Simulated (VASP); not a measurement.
# Be3I2 (P-4m2) in VASP: notebook, part 2 of 2

VASP 6.6.1.

## (4) Relaxation of cell and atoms, PBE (atoms taken out)

Input file INCAR:

```
SYSTEM = Be3I2
PREC = Accurate
ENCUT = 600
EDIFF = 1E-6
ISMEAR = 0
SIGMA = 0.1
LREAL = .FALSE.
LASPH = .TRUE.
NELM = 80
ALGO = Normal
ISIF = 3
LWAVE = .FALSE.
LCHARG = .FALSE.
GGA = PE
IBRION = 2
NSW = 100
EDIFFG = -0.01
```

Input file KPOINTS:

```
regular mesh
0
G
  10 10 4
  0 0 0
```

Input file POSCAR:

```
Be3I2
1.0
    3.6005720711      0.0000000000      0.0000000000
    0.0000000000      3.6005720711      0.0000000000
    0.0000000000      0.0000000000      9.8654766058
Be I
3 2
Direct
    0.0000000000      0.0000000000      0.0000000000
    0.5000000000      0.5000000000      0.5000000000
    0.0000000000      0.0000000000      0.5000000000
    0.5000000000      0.0000000000      0.8418907127
    0.0000000000      0.5000000000      0.1581092873
```

Potentials or basis: VASP PAW PBE potentials, release 64 (Be, I).

Launch:

```sh
$ cat potpaw_PBE.64/Be/POTCAR potpaw_PBE.64/I/POTCAR > POTCAR
$ mpirun -np 1 vasp_std > vasp.out
```

OUTCAR:

```text
SYSTEM = Be3I2
   PREC = Accurate
   ENCUT = 600
   EDIFF = 1E-6
   ISMEAR = 0
   LREAL = .FALSE.
   LASPH = .TRUE.
   NELM = 80
   ISIF = 3
   GGA = PE
   IBRION = 2
   NSW = 100
   EDIFFG = -0.01

 ion  position               nearest neighbor table
   1  0.000  0.000  0.000-   4 2.38   5 2.38   5 2.38   4 2.38
   2  0.500  0.500  0.500-
   3  0.000  0.000  0.500-
   4  0.500  0.000  0.842-   1 2.38   1 2.38
   5  0.000  0.500  0.158-   1 2.38   1 2.38

  LATTYP: Found a simple tetragonal cell.
 ALAT       =     3.6005720711
 C/A-ratio  =     2.7399747626

  Lattice vectors:

 A1 = (   3.6005720711,   0.0000000000,   0.0000000000)
 A2 = (   0.0000000000,   3.6005720711,   0.0000000000)
 A3 = (   0.0000000000,   0.0000000000,   9.8654766058)

Analysis of symmetry for initial positions (statically):
=====================================================================
 Subroutine PRICEL returns:
 Original cell was already a primitive cell.

 Routine SETGRP: Setting up the symmetry group for a
 simple tetragonal supercell.

 Subroutine GETGRP returns: Found  8 space group operations
 (whereof  8 operations were pure point group operations)
 out of a pool of 16 trial point group operations.

The static configuration has the point symmetry D_2d.

Analysis of symmetry for dynamics (positions and initial velocities):
=====================================================================
 Subroutine PRICEL returns:
 Original cell was already a primitive cell.

 Routine SETGRP: Setting up the symmetry group for a
 simple tetragonal supercell.

 Subroutine GETGRP returns: Found  8 space group operations
 (whereof  8 operations were pure point group operations)
 out of a pool of 16 trial point group operations.

The dynamic configuration has the point symmetry D_2d.

 Subroutine INISYM returns: Found  8 space group operations
 (whereof  8 operations are pure point group operations),
 and found     1 'primitive' translations

----------------------------------------------------------------------------------------

                                     Primitive cell

  volume of cell :     127.8972

  direct lattice vectors                    reciprocal lattice vectors
     3.600572071  0.000000000  0.000000000     0.277733644  0.000000000  0.000000000
     0.000000000  3.600572071  0.000000000     0.000000000  0.277733644  0.000000000
     0.000000000  0.000000000  9.865476606     0.000000000  0.000000000  0.101363577

  length of vectors
     3.600572071  3.600572071  9.865476606     0.277733644  0.277733644  0.101363577

  position of ions in fractional coordinates (direct lattice)
     0.000000000  0.000000000  0.000000000
     0.500000000  0.500000000  0.500000000
     0.000000000  0.000000000  0.500000000
     0.500000000  0.000000000  0.841890713
     0.000000000  0.500000000  0.158109287

  ion indices of the primitive-cell ions
   primitive index   ion index
                 1           1
                 2           2
                 3           3
                 4           4
                 5           5

[... 69 lines left out ...]
   ENCUT  =  600.0 eV  44.10 Ry    6.64 a.u.   7.19  7.19 19.70*2*pi/ulx,y,z
   NELM   =     80;   NELMIN=  2; NELMDL= -5     # of ELM steps
   EDIFF  = 0.1E-05   stopping-criterion for ELM
   LREAL  =      F    real-space projection
   EDIFFG = -.1E-01   stopping-criterion for IOM
   NSW    =    100    number of steps for IOM
   IBRION =      2    ionic relax: 0-MD 1-quasi-New 2-CG
   NFREE  =      1    steps in history (QN), initial steepest desc. (CG)
   ISIF   =      3    stress and relaxation
   ISYM   =      2    0-nonsym 1-usesym 2-fastsym
   POTIM  = 0.5000    time-step for ionic-motion
   TEBEG  =    0.0;   TEEND  =   0.0 temperature during run
   PSTRESS=    0.0 pullay stress
   NELECT =      20.0000    total number of electrons
   NUPDOWN=      -1.0000    fix difference up-down
   EMIN   =  10.00;   EMAX   =-10.00  energy-range for DOS
   EFERMI =   0.00;   METHOD = LEGACY
   ISMEAR =     0;   SIGMA  =   0.10  broadening in eV -4-tet -1-fermi 0-gaus
   EFERMI_NEDOS =   21; number of points for ismear=-14 and -15
   IALGO  =     38    algorithm
   IMIX   =      4    mixing-type and parameters
     AMIX     =   0.40;   BMIX     =  1.00
     AMIX_MAG =   1.60;   BMIX_MAG =  1.00
  volume/ion in A,a.u.               =      25.58       172.62
  Fermi-wavevector in a.u.,A,eV,Ry     =   0.881992  1.666723 10.584098  0.777909
  Thomas-Fermi vector in A             =   2.002563
   LORBIT       =      0    0 simple, 1 ext, 2 COOP (PROOUT), +10 PAW based schemes
   GGA     = PE    functional components
   LHFCALC =     F    Hartree Fock is set to
   AEXX    =    0.0000 exact exchange contribution
   IVDW    =     0    specifies the selected vdW correction
   LEPSILON=     F    determine dielectric tensor
   LRPA    =     F    only Hartree local field effects (RPA)
 conjugate gradient relaxation of ions
 non-spin polarized calculation
 Gauss-broadening in eV      SIGMA  =   0.10
  energy-cutoff  :      600.00
  volume of cell :      127.90
 maximum number of plane-waves:      4316
 NGX is ok and might be reduce to    30

--------------------------------------- Ionic step        1  -------------------------------------------

 number of electron      20.0000002 magnetization

 Free energy of the ion-electron system (eV)
  ---------------------------------------------------
  ext. energy  EPLUGINS =         0.00000000
  ---------------------------------------------------
  free energy    TOTEN  =       -11.53882497 eV

  energy without entropy =      -11.52740556  energy(sigma->0) =      -11.53311527

------------------------ aborting loop because EDIFF is reached ----------------------------------------

  FORCE on cell =-STRESS in cart. coord.  units (eV):
  Direction    XX          YY          ZZ          XY          YZ          ZX
  --------------------------------------------------------------------------------------
  -------------------------------------------------------------------------------------
  Total       -0.4143913     -0.4143913      0.0507068      0.0000000     -0.0000000      0.0000000
  in kB       -5.1911092     -5.1911092      0.6352073      0.0000000     -0.0000000      0.0000000
  external PRESSURE =      -3.2490037 kB  Pullay stress =       0.0000000 kB
[... 98 lines left out ...]
  FREE ENERGIE OF THE ION-ELECTRON SYSTEM (eV)
  ---------------------------------------------------
  free  energy   TOTEN  =       -11.5414341881 eV

  energy  without entropy=      -11.5309719586  energy(sigma->0) =      -11.53620307

[... ionic steps 4 to 28 ...]

--------------------------------------- Ionic step       29  -------------------------------------------

 number of electron      19.9999997 magnetization

------------------------ aborting loop because EDIFF is reached ----------------------------------------
[... 73 lines left out ...]
--------------------------------------- Ionic step       31  -------------------------------------------

 number of electron      19.9999997 magnetization

 Free energy of the ion-electron system (eV)
  ---------------------------------------------------
  ext. energy  EPLUGINS =         0.00000000
  ---------------------------------------------------
  free energy    TOTEN  =       -11.58739682 eV

  energy without entropy =      -11.58039576  energy(sigma->0) =      -11.58389629

 E-fermi :   1.9271     XC(G=0):  -6.9396

 val. band max:        1.8986907533   @ k =   0.5000   0.5000   0.5000
 cond. band min:       1.9792565623   @ k =   0.2000   0.2000   0.5000
 fundamental gap:      0.0805658089
 Fermi energy:         1.9270641498

 k-point     1 :       0.0000    0.0000    0.0000
  band No.  band energies     occupation
      1     -12.5890      2.00000
      2     -11.8830      2.00000
      3      -3.8504      2.00000
      4      -3.6183      2.00000
      5      -1.3115      2.00000
      6      -0.5036      2.00000
      7      -0.5036      2.00000
      8       1.1098      2.00000
      9       1.1098      2.00000
     10       1.1490      2.00000
     11       3.7538      0.00000
     12       3.7538      0.00000
     13       4.6618      0.00000
     14       4.9516      0.00000
[... 377 lines left out ...]
      1     -12.3178      2.00000
      2     -11.6909      2.00000
      3      -3.5128      2.00000
      4      -3.3979      2.00000
      5      -2.3541      2.00000
      6      -1.2786      2.00000
      7      -0.4256      2.00000
      8      -0.2791      2.00000
      9       1.2831      2.00000
     10       1.5598      2.00000
     11       2.0071      0.25782
     12       4.2046      0.00000
     13       5.2602      0.00000
     14       5.6501      0.00000

 [... further k-points ...]
[... 5 lines left out ...]
  --------------------------------------------------------------------------------------
  -------------------------------------------------------------------------------------
  Total        0.0129457      0.0129457     -0.0003103      0.0000000      0.0000000     -0.0000000
  in kB        0.1252772      0.1252772     -0.0030024      0.0000000      0.0000000     -0.0000000
  external PRESSURE =       0.0825174 kB  Pullay stress =       0.0000000 kB
[... 20 lines left out ...]
  FREE ENERGIE OF THE ION-ELECTRON SYSTEM (eV)
  ---------------------------------------------------
  free  energy   TOTEN  =       -11.5873968210 eV

  energy  without entropy=      -11.5803957564  energy(sigma->0) =      -11.58389629

 reached required accuracy - stopping structural energy minimisation
```

OSZICAR:

```text
N       E                     dE             d eps       ncg     rms          rms(c)
DAV:   1     0.914413486227E+02    0.91441E+02   -0.82152E+03  1764   0.128E+03
DAV:   2    -0.267300944995E+01   -0.94114E+02   -0.90305E+02  2234   0.174E+02
DAV:   3    -0.116006562410E+02   -0.89276E+01   -0.88110E+01  2400   0.657E+01
DAV:   4    -0.118054988892E+02   -0.20484E+00   -0.20472E+00  2464   0.107E+01
[... 272 lines left out ...]
DAV:   5    -0.115873975806E+02    0.68579E-06   -0.41897E-06  2364   0.126E-02
  30 F= -.11587398E+02 E0= -.11583901E+02  d E =-.546006E-03
       N       E                     dE             d eps       ncg     rms          rms(c)
DAV:   1    -0.115873987556E+02   -0.48919E-06   -0.11817E-04  2022   0.586E-02    0.581E-03
DAV:   2    -0.115873977094E+02    0.10462E-05   -0.40881E-06  2388   0.131E-02    0.284E-03
DAV:   3    -0.115873968210E+02    0.88841E-06   -0.73591E-07  1638   0.537E-03
  31 F= -.11587397E+02 E0= -.11583896E+02  d E =-.545246E-03
```

CONTCAR:

```text
Be3I2
   1.00000000000000
     3.5380643776919602   -0.0000000000000000    0.0000000000000000
     0.0000000000000000    3.5380643776919602   -0.0000000000000000
    -0.0000000000000000   -0.0000000000000002   13.2261471030194198
  Be              I
     3     2
Direct
     0.0000000000000000    0.0000000000000000    0.0000000000000000
     0.5000000000000000    0.5000000000000000    0.5000000000000000
     0.0000000000000000    0.0000000000000000    0.5000000000000000
     0.5000000000000000    0.0000000000000000    0.8815412593209220
     0.0000000000000000    0.5000000000000000    0.1184587406790779

  0.00000000E+00  0.00000000E+00  0.00000000E+00
  0.00000000E+00  0.00000000E+00  0.00000000E+00
  0.00000000E+00  0.00000000E+00  0.00000000E+00
  0.00000000E+00  0.00000000E+00  0.00000000E+00
  0.00000000E+00  0.00000000E+00  0.00000000E+00
```

It took 30 min on 1 thread of Intel Xeon Platinum 8259CL at 2.50GHz (Skylake/Cascade Lake), shared host; peak memory 0.36 GiB.

What came out:

| Item | Value |
| --- | --- |
| Free energy | -11.5874 eV |
| Relaxed volume | 33.11 Å³/atom |
| Relaxed cell | a = 3.538 Å, b = 3.538 Å, c = 13.226 Å, α = 90.00°, β = 90.00°, γ = 90.00° |
| Space group after relaxing (to 0.1 Å) | P-4m2 (No. 115) |
| Energy gained by relaxing | 9.7 meV/atom |
| Ionic steps | 31 |
| Pressure after relaxing | 0.0 GPa |
| Largest force after relaxing | 0.008 eV/Å |
| Band gap on the k mesh | zero (bands 10 and 11 overlap by 0.08 eV) |

Forces on the atoms (eV/Å):
```
Be   0.000  0.000  0.000
Be   0.000  0.000  0.000
Be   0.000  0.000  0.000
I    0.000  0.000 -0.008
I    0.000  0.000  0.008
```

Step by step:
| step | energy change (eV) | largest force (eV/Å) | pressure (GPa) | volume (Å³) |
| --- | --- | --- | --- | --- |
| 1 | 0.0000 | 0.0048 | -0.32 | 127.90 |
| 2 | -0.0023 | 0.0155 | -0.05 | 126.94 |
| 3 | -0.0026 | 0.0265 | 0.11 | 126.44 |
| 4 | -0.0031 | 0.0126 | 0.06 | 126.60 |
| 5 | -0.0032 | 0.0379 | 0.02 | 126.71 |
| 6 | -0.0034 | 0.0391 | 0.03 | 126.84 |
| 7 | -0.0040 | 0.0425 | 0.03 | 127.25 |
| 8 | -0.0054 | 0.0486 | 0.03 | 128.06 |
| 9 | -0.0090 | 0.0581 | 0.04 | 129.67 |
| 10 | -0.0185 | 0.0596 | 0.07 | 132.86 |
| 11 | -0.0365 | 0.0058 | 0.23 | 139.13 |
| 12 | -0.0273 | 0.3474 | 1.18 | 151.21 |
| 13 | -0.0365 | 0.2505 | 0.89 | 147.42 |
| 14 | -0.0365 | 0.2500 | 0.89 | 147.46 |
| 15 | -0.0366 | 0.2486 | 0.88 | 147.57 |
| 16 | -0.0368 | 0.2462 | 0.88 | 147.80 |
| 17 | -0.0372 | 0.2411 | 0.87 | 148.24 |
| 18 | -0.0378 | 0.2314 | 0.85 | 149.13 |
| 19 | -0.0387 | 0.2148 | 0.83 | 150.90 |
| 20 | -0.0391 | 0.1881 | 0.80 | 154.44 |
| 21 | -0.0366 | 0.1671 | 0.80 | 161.46 |
| 22 | -0.0391 | 0.1413 | 0.70 | 161.93 |
| 23 | -0.0449 | 0.0655 | 0.42 | 163.35 |
| 24 | -0.0477 | 0.0800 | -0.13 | 166.20 |
| 25 | -0.0480 | 0.0449 | -0.01 | 165.50 |
| 26 | -0.0480 | 0.0409 | 0.00 | 165.42 |
| 27 | -0.0482 | 0.0326 | 0.01 | 165.45 |
| 28 | -0.0485 | 0.0076 | 0.00 | 165.52 |
| 29 | -0.0483 | 0.0427 | 0.00 | 165.66 |
| 30 | -0.0486 | 0.0102 | 0.01 | 165.57 |
| 31 | -0.0486 | 0.0077 | 0.01 | 165.56 |

Final structure:
```yaml
crystal:
  lattice:
    - [3.53806, 0.00000, 0.00000]
    - [0.00000, 3.53806, 0.00000]
    - [0.00000, 0.00000, 13.22615]
  atoms:
    - { symbol: Be, position: [0.00000, 0.00000, 0.00000] }
    - { symbol: Be, position: [0.50000, 0.50000, 0.50000] }
    - { symbol: Be, position: [0.00000, 0.00000, 0.50000] }
    - { symbol: I, position: [0.50000, 0.00000, 0.88154] }
    - { symbol: I, position: [0.00000, 0.50000, 0.11846] }
```

Caveat: the cell differs from its parent crystal (atoms taken out); the volume moved by over 15 % at a fixed basis, so the end points are rough; spin-orbit coupling is left out, which moves the levels of the heavy elements.

## (5) The runs side by side

```csv
task,cell,k mesh,cutoff (eV),gap on the mesh (eV),pressure (GPa),largest force (eV/Å)
single point,"a = 4.164, b = 4.164, c = 5.889 Å, 5 atoms, atomic positions A",4 × 4 × 4,520,none,5.6,0.51
single point,"a = 3.539, b = 3.539, c = 12.413 Å, 5 atoms, atomic positions B",10 × 10 × 4,520,none,0.0,0.01
relaxation of cell and atoms,"relaxed from a = 3.601, b = 3.601, c = 9.865 Å, 5 atoms, atomic positions C",10 × 10 × 4,600,none,0.0,0.01
```

Alike in all rows: level PBE; potentials or basis VASP PAW PBE potentials, release 64 (Be, I); no spin polarisation; smearing gaussian 0.1 eV.

Caveats: some runs use coarse meshes; spin-orbit coupling is left out, which moves the levels of the heavy elements; the volume moved by over 15 % at a fixed basis, so the end points are rough (at least some runs).

Total energies depend on the potentials used, so only differences within one code and one set of settings carry meaning.

The gap in the log of VASP goes by the Fermi energy; the results here count the filled bands.